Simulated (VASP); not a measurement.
# Nb16H (a cell with a defect) in VASP: a series of runs, part 2 of 2

VASP 6.6.1. Earlier steps stand in the parts before.

### 3 Single point, PBE+D3(BJ)

File INCAR:

```
PREC = Accurate
ENCUT = 520
EDIFF = 1E-7
ISMEAR = 0
SIGMA = 0.05
LREAL = Auto
LASPH = True
NELM = 100
ALGO = Normal
ISIF = 2
LWAVE = False
LCHARG = False
GGA = PE
IVDW = 12
NBANDS = 118
```

File KPOINTS:

```
Automatic mesh
0
Gamma
  3 3 3
```

File POSCAR:

```
Nb16H
1.0
    6.6000000000      0.0000000000      0.0000000000
    0.0000000000      6.6000000000      0.0000000000
    0.0000000000      0.0000000000      6.6000000000
Nb H
16 1
Direct
   -0.0000304810      0.0008209414     -0.0004711958
    0.5054694279      0.0060466140     -0.0004673050
   -0.0000300157      0.4991073565     -0.0004719154
   -0.0024963422      0.0000155995      0.4995147632
    0.2515881605      0.2499655420      0.2494583032
    0.5054698935      0.4938791849     -0.0004698199
    0.4982433719     -0.0001122014      0.4995291907
    0.7523236472      0.2499646687      0.2495720687
   -0.0024955805      0.4999143769      0.4995137933
    0.2443555710      0.7499644162      0.2555926373
    0.2515642229      0.2499639948      0.7495977432
    0.4982449705      0.5000407736      0.4995277188
    0.7498505598      0.7499647714      0.2503796594
    0.7523099619      0.2499637123      0.7495082698
    0.2443018902      0.7499619665      0.7433889343
    0.7498396743      0.7499641237      0.7486788586
    0.3748372379      0.7499586688     -0.0005824342
```

Potentials or basis: VASP PAW PBE potentials, release 64 (Nb_sv, H).

On the command line:

```
$ cat potpaw_PBE.64/Nb_sv/POTCAR potpaw_PBE.64/H/POTCAR > POTCAR
$ mpirun -np 1 vasp_std > vasp.out
```

Wall time 13 min (1 thread of Intel Xeon 6975P-C (Granite Rapids), shared host); peak memory 0.52 GiB.

It converged, with:

```
Free energy                : -179.4943 eV
Pressure                   : -4.8 GPa
Largest force              : 0.013 eV/Å
Band gap on the k mesh     : zero (an odd number of electrons rules out a gap without spin polarisation)
Dispersion energy per atom : -0.707 eV
```

Forces on the atoms (eV/Å):
```
Nb  -0.003 -0.005  0.000
Nb   0.007 -0.002  0.000
Nb  -0.003  0.005  0.000
Nb  -0.007  0.010  0.000
Nb   0.000  0.000  0.012
Nb   0.007  0.002  0.000
Nb  -0.002  0.013  0.000
Nb   0.005  0.000  0.011
Nb  -0.007 -0.010  0.000
Nb  -0.005  0.000 -0.002
Nb   0.001  0.000 -0.013
Nb  -0.002 -0.013  0.000
Nb   0.004  0.000 -0.004
Nb   0.005  0.000 -0.011
Nb  -0.005  0.000  0.002
Nb   0.004  0.000  0.004
H    0.001  0.000  0.003
```

Stress tensor (GPa, compression positive):
```
-4.98  0.00  0.00
 0.00 -4.74  0.00
 0.00  0.00 -4.74
```

Levels at points of the mesh, in eV from the Fermi level:
```
           k point  band 99  band 100  band 101  band 102  band 103  band 104  band 105  band 106  band 107  band 108
(0.00, 0.00, 0.00)     0.36      0.37      0.65      0.89      0.91      0.91      0.93      0.93      0.96      1.00
```

### 4 Single point, PBE+D3(BJ)

File INCAR:

```
SYSTEM = Nb16H
PREC = Accurate
ENCUT = 520
EDIFF = 1E-6
ISMEAR = 0
SIGMA = 0.05
LREAL = Auto
LASPH = .True.
NELM = 60
ALGO = Normal
ISIF = 2
LWAVE = .False.
LCHARG = .False.
GGA = PE
IVDW = 12
NBANDS = 118
```

File KPOINTS:

```
Automatic mesh
0
Gamma
  3 3 3
  0 0 0
```

File POSCAR:

```
Nb16H
1.0
    6.6000000000      0.0000000000      0.0000000000
    0.0000000000      6.6000000000      0.0000000000
    0.0000000000      0.0000000000      6.6000000000
Nb H
16 1
Direct
   -0.0004363636     -0.0003783333     -0.0001263636
    0.5011596970     -0.0003807576     -0.0001256061
   -0.0057368182      0.4941536364     -0.0001257576
    0.0003422727      0.0020777273      0.4998760606
    0.2503648485      0.2497040909      0.2506740909
    0.5065239394      0.4941171212     -0.0001218182
    0.5003662121      0.0020743939      0.4998757576
    0.7503768182      0.2472496970      0.2499009091
    0.0004113636      0.5012595455      0.4998793939
    0.2503662121      0.7551748485      0.2559765152
    0.2503646970      0.2497007576      0.7490753030
    0.5003240909      0.5012480303      0.4998787879
    0.7503642424      0.7480712121      0.2498339394
    0.7503772727      0.2472527273      0.7498596970
    0.2503631818      0.7551786364      0.7437634848
    0.7503640909      0.7480743939      0.7499183333
    0.2504471212      0.6245587879     -0.0001330303
```

Potentials or basis: VASP PAW PBE potentials, release 64 (Nb_sv, H).

On the command line:

```
$ cat potpaw_PBE.64/Nb_sv/POTCAR potpaw_PBE.64/H/POTCAR > POTCAR
$ mpirun -np 1 vasp_std > vasp.out
```

OUTCAR:

```text
SYSTEM = Nb16H
   PREC = Accurate
   ENCUT = 520
   EDIFF = 1E-6
   ISMEAR = 0
   LREAL = Auto
   LASPH = .True.
   NELM = 60
   ISIF = 2
   GGA = PE
   IVDW = 12
 IVDW          = 12

 ion  position               nearest neighbor table
   1  1.000  1.000  1.000-  14 2.85   8 2.85  16 2.86  13 2.86  10 2.86  15 2.86  11 2.86   5 2.86

   2  0.501  1.000  1.000-  14 2.85   8 2.85  16 2.86  13 2.86  10 2.86  15 2.86  11 2.86   5 2.86

   3  0.994  0.494  1.000-  17 1.90  14 2.82   8 2.82  16 2.85  13 2.85   5 2.86  11 2.86  10 2.95
                            15 2.95
[... 1915 lines left out ...]
  Total      -8.50287    -8.93303    -8.51070    -0.00368    -0.00011     0.00002
  in kB     -47.38538   -49.78261   -47.42903    -0.02049    -0.00059     0.00011
  external pressure =      -48.20 kB  Pullay stress =        0.00 kB

 VOLUME and BASIS-vectors are now :
 -----------------------------------------------------------------------------
  energy-cutoff  :      520.00
  volume of cell :      287.50
      direct lattice vectors                 reciprocal lattice vectors
     6.600000000  0.000000000  0.000000000     0.151515152  0.000000000  0.000000000
     0.000000000  6.600000000  0.000000000     0.000000000  0.151515152  0.000000000
     0.000000000  0.000000000  6.600000000     0.000000000  0.000000000  0.151515152

 POSITION                                       TOTAL-FORCE (eV/Angst)
 -----------------------------------------------------------------------------------
      6.59712      6.59750      6.59917        -0.000178      0.002246      0.000340
      3.30765      6.59749      6.59917         0.001254      0.002047      0.000174
      6.56214      3.26141      6.59917         0.003371     -0.008258      0.000135
      0.00226      0.01371      3.29918        -0.011767      0.004783     -0.000266
      1.65241      1.64805      1.65445        -0.000181     -0.002901     -0.000188
      3.34306      3.26117      6.59920        -0.002864     -0.007234     -0.000172
[... 9 lines left out ...]
      4.95240      4.93729      4.94946         0.000374     -0.004711     -0.010425
      1.65295      4.12209      6.59912        -0.002134      0.001756      0.000080
 -----------------------------------------------------------------------------------
    total drift:                               -0.000068      0.006937      0.000325

  FREE ENERGIE OF THE ION-ELECTRON SYSTEM (eV)
  ---------------------------------------------------
  free  energy   TOTEN  =      -179.4943027388 eV

  energy  without entropy=     -179.4816576173  energy(sigma->0) =     -179.48798018
```

Wall time 12 min (1 thread of Intel Xeon 6975P-C (Granite Rapids), shared host); peak memory 0.53 GiB.

Results:

* Free energy: -179.4943 eV
* Pressure: -4.8 GPa
* Largest force: 0.013 eV/Å
* Band gap on the k mesh: zero (an odd number of electrons rules out a gap without spin polarisation)
* Dispersion energy per atom: -0.707 eV

Forces in eV/Å, atoms in the order of the input:
```
Nb   0.000  0.002  0.000
Nb   0.001  0.002  0.000
Nb   0.003 -0.008  0.000
Nb  -0.012  0.005  0.000
Nb   0.000 -0.003  0.000
Nb  -0.003 -0.007  0.000
Nb   0.012  0.005  0.000
Nb   0.000 -0.004  0.011
Nb  -0.011  0.005  0.000
Nb   0.000  0.007 -0.003
Nb   0.000 -0.003  0.000
Nb   0.010  0.005  0.000
Nb   0.000 -0.004  0.011
Nb   0.000 -0.004 -0.012
Nb   0.000  0.007  0.003
Nb   0.000 -0.005 -0.010
H   -0.002  0.002  0.000
```
